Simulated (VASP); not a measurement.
# GdO in VASP: a series of runs, part 2 of 2

VASP 6.6.1.

## Step 3: Single point, B3LYP, collinear spin, ferromagnetic start

Contents of POSCAR:

```
GdO
1.0
    0.0000000000      2.7008609870      2.7008609870
    2.7008609870      0.0000000000      2.7008609870
    2.7008609870      2.7008609870      0.0000000000
Gd O
1 1
Direct
    0.0000000000      0.0000000000      0.0000000000
    0.7500000000      0.7500000000      0.7500000000
```

Contents of INCAR.step1:

```
SYSTEM = GdO
PREC = Accurate
ENCUT = 520
EDIFF = 1E-5
ISMEAR = -1
SIGMA = 0.05
LREAL = .FALSE.
LASPH = .TRUE.
NELM = 150
ALGO = Normal
ISIF = 2
LWAVE = .TRUE.
ISPIN = 2
MAGMOM = 7 0
LORBIT = 11
LMAXMIX = 6
NBANDS = 23
GGA = PE
KPAR = 4
```

Contents of INCAR.step2:

```
SYSTEM = GdO
PREC = Accurate
ENCUT = 520
EDIFF = 1E-6
ISMEAR = -1
SIGMA = 0.05
LREAL = .FALSE.
LASPH = .TRUE.
NELM = 150
ALGO = Normal
ISIF = 2
LWAVE = .FALSE.
LCHARG = .TRUE.
ISPIN = 2
MAGMOM = 7 0
LORBIT = 11
LMAXMIX = 6
GGA = B3
LHFCALC = .TRUE.
AEXX = 0.2
AGGAX = 0.72
AGGAC = 0.81
ALDAC = 0.19
PRECFOCK = Normal
LVHAR = .TRUE.
NBANDS = 23
ISTART = 1
KPAR = 4
```

Contents of KPOINTS:

```
Automatic mesh
0
G
  5 5 5
  0 0 0
```

Potentials or basis: VASP PAW PBE potentials, release 64 (Gd, O).

Started as:

```
$ cat potpaw_PBE.64/Gd/POTCAR potpaw_PBE.64/O/POTCAR > POTCAR
$ cp INCAR.step1 INCAR
$ mpirun -np 4 vasp_std > vasp.out
$ cp INCAR.step2 INCAR
$ mpirun -np 4 vasp_std > vasp.out
```

It took 59 min on 4 MPI ranks of Oxide Virtual Turin-like, shared host; peak memory 0.19 GiB.

The run converged. Its results:

| Property | Result |
| --- | --- |
| Free energy | -34.1411 eV |
| Pressure | 0.9 GPa |
| Band gap on the k mesh | zero (filled and empty bands overlap) |
| Net moment | 7.98 μB per cell |
| Site moments | Gd +7.08; O +0.05 μB |
| Valence electrons inside the program's atomic spheres | Gd 15.14; O 5.04 |

Levels at points of the mesh, in eV from the Fermi level:
Spin up:
```csv
k point,band 12,band 13,band 14,band 15,band 16,band 17,band 18,band 19,band 20,band 21
"(0.00, 0.00, 0.00)",-8.08,-6.56,-6.56,-6.56,-2.65,3.51,3.51,5.40,5.40,5.40
```
Spin down:
| k point | band 4 | band 5 | band 6 | band 7 | band 8 | band 9 | band 10 | band 11 | band 12 | band 13 |
| --- | --- | --- | --- | --- | --- | --- | --- | --- | --- | --- |
| (0.00, 0.00, 0.00) | -22.25 | -21.31 | -6.47 | -6.47 | -6.47 | -0.77 | 3.06 | 3.06 | 3.06 | 3.35 |

Caveat: the k points lie up to 0.40 Å⁻¹ apart, too coarse for converged energies and pressures of a metal; the PAW data sets were made with another functional, which shifts forces and pressure a little; spin-orbit coupling is left out, which moves the levels of the heavy elements; a cell with one magnetic atom can't hold antiferromagnetic order, which such compounds often take. The state reached can hang on the start; a lower one may exist.

## Step 4: Single point, PBE, collinear spin, ferromagnetic start

Contents of INCAR:

```
SYSTEM = GdO
PREC = Accurate
ENCUT = 600
EDIFF = 1E-6
ISMEAR = 1
SIGMA = 0.1
LREAL = .FALSE.
LASPH = .TRUE.
NELM = 200
ALGO = Normal
ISIF = 2
LWAVE = .FALSE.
LCHARG = .TRUE.
ISPIN = 2
MAGMOM = 7 0
LORBIT = 11
LMAXMIX = 6
GGA = PE
LELF = .TRUE.
LVHAR = .TRUE.
NBANDS = 23
GGA_COMPAT = .FALSE.
```

Contents of KPOINTS:

```
regular mesh
0
G
  6 6 6
  0 0 0
```

Contents of POSCAR:

```
GdO
1.0
    0.0000000000      2.7000000000      2.7000000000
    2.7000000000      0.0000000000      2.7000000000
    2.7000000000      2.7000000000      0.0000000000
Gd O
1 1
Direct
   -0.0272530000      0.0146560000      0.0104930000
    0.7515890000      0.7457130000      0.7674110000
```

Started as:

```
$ cat potpaw_PBE.64/Gd/POTCAR potpaw_PBE.64/O/POTCAR > POTCAR
$ mpirun -np 1 vasp_std > vasp.out
```

It took 9.5 min on 1 thread of Oxide Virtual Turin-like, shared host; peak memory 0.33 GiB.

Results (log left out):

- Free energy: -22.0384 eV
- Pressure: -0.3 GPa
- Largest force: 0.142 eV/Å
- Net moment: 7.60 μB per cell
- Site moments: Gd +6.89; O -0.01 μB
- Valence electrons inside the program's atomic spheres: Gd 15.21; O 5.00

Forces in eV/Å, atoms in the order of the input:
```
Gd  -0.027  0.139  0.007
O    0.027 -0.139 -0.007
```

Stress tensor (GPa, compression positive):
```
-0.41  0.03  0.81
 0.03 -0.04 -0.13
 0.81 -0.13 -0.42
```

Levels at points of the mesh, in eV from the Fermi level:
Spin up:
```tsv
k point	band 12	band 13	band 14	band 15	band 16	band 17	band 18	band 19	band 20	band 21
(0.00, 0.00, 0.00)	-4.84	-4.72	-4.71	-4.65	-2.19	2.53	2.58	4.14	4.70	4.85
(0.50, 0.00, 0.00)	-4.84	-4.69	-4.65	-4.61	0.48	2.41	2.72	3.06	4.85	4.99
(0.00, 0.50, 0.00)	-4.86	-4.58	-4.56	-4.45	0.02	2.09	2.63	3.00	4.36	4.57
(0.00, 0.00, 0.50)	-4.85	-4.65	-4.62	-4.53	0.29	2.16	2.72	3.08	4.60	4.84
(0.50, 0.50, 0.50)	-4.86	-4.59	-4.56	-4.45	0.05	2.08	2.65	3.00	4.37	4.60
(0.50, 0.50, 0.00)	-4.89	-4.67	-4.14	-4.12	-0.85	1.05	4.15	4.63	4.68	7.12
(0.00, 0.50, 0.50)	-4.89	-4.67	-4.15	-4.12	-0.85	1.05	4.15	4.62	4.69	7.12
(0.50, 0.00, 0.50)	-4.89	-4.66	-4.20	-4.10	-0.92	1.13	4.15	4.55	4.77	7.12
```
Spin down:
```
           k point  band 6  band 7  band 8  band 9  band 10  band 11
(0.00, 0.00, 0.00)   -5.58   -5.55   -5.46   -1.39     0.39     0.39
(0.50, 0.00, 0.00)   -5.30   -5.19   -5.13    0.11     0.31     0.41
(0.00, 0.50, 0.00)   -5.17   -5.11   -4.99    0.10     0.26     0.43
(0.00, 0.00, 0.50)   -5.26   -5.12   -5.07    0.11     0.29     0.42
(0.50, 0.50, 0.50)   -5.17   -5.11   -4.99    0.10     0.26     0.43
(0.50, 0.50, 0.00)   -6.08   -4.47   -4.45    0.24     0.31     0.39
(0.00, 0.50, 0.50)   -6.08   -4.47   -4.45    0.24     0.31     0.39
(0.50, 0.00, 0.50)   -6.06   -4.45   -4.45    0.23     0.32     0.40
```

Caveat: spin-orbit coupling is left out, which moves the levels of the heavy elements; a cell with one magnetic atom can't hold antiferromagnetic order, which such compounds often take; semilocal functionals describe open f shells poorly, which spoils levels, moments and volumes.

## Step 5: Single point, PBE, collinear spin, ferromagnetic start

Contents of INCAR:

```
PREC = Accurate
ENCUT = 600
EDIFF = 1E-6
ISMEAR = 1
SIGMA = 0.1
LREAL = False
LASPH = True
NELM = 200
ALGO = Normal
ISIF = 2
LWAVE = False
LCHARG = False
ISPIN = 2
MAGMOM = 7 0
LORBIT = 11
LMAXMIX = 6
GGA = PE
NBANDS = 23
GGA_COMPAT = False
```

Contents of KPOINTS:

```
regular mesh
0
Gamma
  6 6 6
```

POSCAR is that of step 4.

Started as:

```
$ cat potpaw_PBE.64/Gd/POTCAR potpaw_PBE.64/O/POTCAR > POTCAR
$ mpirun -np 1 vasp_std > vasp.out
```

Wall time 10 min (1 thread of Oxide Virtual Turin-like, shared host); peak memory 0.33 GiB.

Results (log left out):

- Free energy: -22.0384 eV
- Pressure: -0.3 GPa
- Largest force: 0.142 eV/Å
- Net moment: 7.60 μB per cell
- Site moments: Gd +6.89; O -0.01 μB
- Valence electrons inside the program's atomic spheres: Gd 15.21; O 5.00

Forces on the atoms (eV/Å):
```
Gd  -0.027  0.139  0.007
O    0.027 -0.139 -0.007
```

Stress tensor (GPa, compression positive):
```
-0.41  0.03  0.81
 0.03 -0.04 -0.13
 0.81 -0.13 -0.42
```

Levels at points of the mesh, in eV from the Fermi level:
Spin up:
```csv
k point,band 14,band 15,band 16,band 17,band 18,band 19
"(0.00, 0.00, 0.00)",-4.71,-4.65,-2.19,2.53,2.58,4.14
"(0.50, 0.00, 0.00)",-4.65,-4.61,0.48,2.41,2.72,3.06
"(0.00, 0.50, 0.00)",-4.56,-4.45,0.02,2.09,2.63,3.00
"(0.00, 0.00, 0.50)",-4.62,-4.53,0.29,2.16,2.72,3.08
"(0.50, 0.50, 0.50)",-4.56,-4.45,0.05,2.08,2.65,3.00
"(0.50, 0.50, 0.00)",-4.14,-4.12,-0.85,1.05,4.15,4.63
"(0.00, 0.50, 0.50)",-4.15,-4.12,-0.85,1.05,4.15,4.62
"(0.50, 0.00, 0.50)",-4.20,-4.10,-0.92,1.13,4.15,4.55
```
Spin down:
```tsv
k point	band 6	band 7	band 8	band 9	band 10	band 11
(0.00, 0.00, 0.00)	-5.58	-5.55	-5.46	-1.39	0.39	0.39
(0.50, 0.00, 0.00)	-5.30	-5.19	-5.13	0.11	0.31	0.41
(0.00, 0.50, 0.00)	-5.17	-5.11	-4.99	0.10	0.26	0.43
(0.00, 0.00, 0.50)	-5.26	-5.12	-5.07	0.11	0.29	0.42
(0.50, 0.50, 0.50)	-5.17	-5.11	-4.99	0.10	0.26	0.43
(0.50, 0.50, 0.00)	-6.08	-4.47	-4.45	0.24	0.31	0.39
(0.00, 0.50, 0.50)	-6.08	-4.47	-4.45	0.24	0.31	0.39
(0.50, 0.00, 0.50)	-6.06	-4.45	-4.45	0.23	0.32	0.40
```

Caveat: spin-orbit coupling is left out, which moves the levels of the heavy elements; a cell with one magnetic atom can't hold antiferromagnetic order, which such compounds often take; semilocal functionals describe open f shells poorly, which spoils levels, moments and volumes.

## Step 6: Summary

| level | cell | k mesh | cutoff (eV) | smearing | second try | grid for exact exchange (PRECFOCK) | share of exact exchange | gap on the mesh (eV) | pressure (GPa) | moment (μB) | largest force (eV/Å) |
| --- | --- | --- | --- | --- | --- | --- | --- | --- | --- | --- | --- |
| PBEsol | a = 3.818 Å, angles 60.0°, 2 atoms, atomic positions A | 9 × 9 × 9 | 800 | fermi-dirac 0.05 eV | not_converged | - | - | none | -4.0 | 7.54 | 0.18 |
| B3LYP | a = 3.820 Å, angles 60.0°, 2 atoms, atomic positions B | 5 × 5 × 5 | 520 | fermi-dirac 0.05 eV | - | Normal | 0.2 | none | 0.9 | 7.98 | - |
| PBE | a = 3.818 Å, angles 60.0°, 2 atoms, atomic positions A | 6 × 6 × 6 | 600 | methfessel-paxton 0.1 eV | - | - | - | none | -0.3 | 7.60 | 0.14 |

Alike in all rows: task single point; potentials or basis VASP PAW PBE potentials, release 64 (Gd, O); spin collinear, ferromagnetic start.

Caveats: some runs use coarse meshes; spin-orbit coupling is left out, which moves the levels of the heavy elements; a cell with one magnetic atom can't hold antiferromagnetic order, which such compounds often take; the PAW data sets were made with another functional, which shifts forces and pressure a little (at least some runs); semilocal functionals describe open f shells poorly, which spoils levels, moments and volumes (at least some runs); the cell stands under tension (at least some runs).

Absolute energies hang on the potentials; compare differences alone.
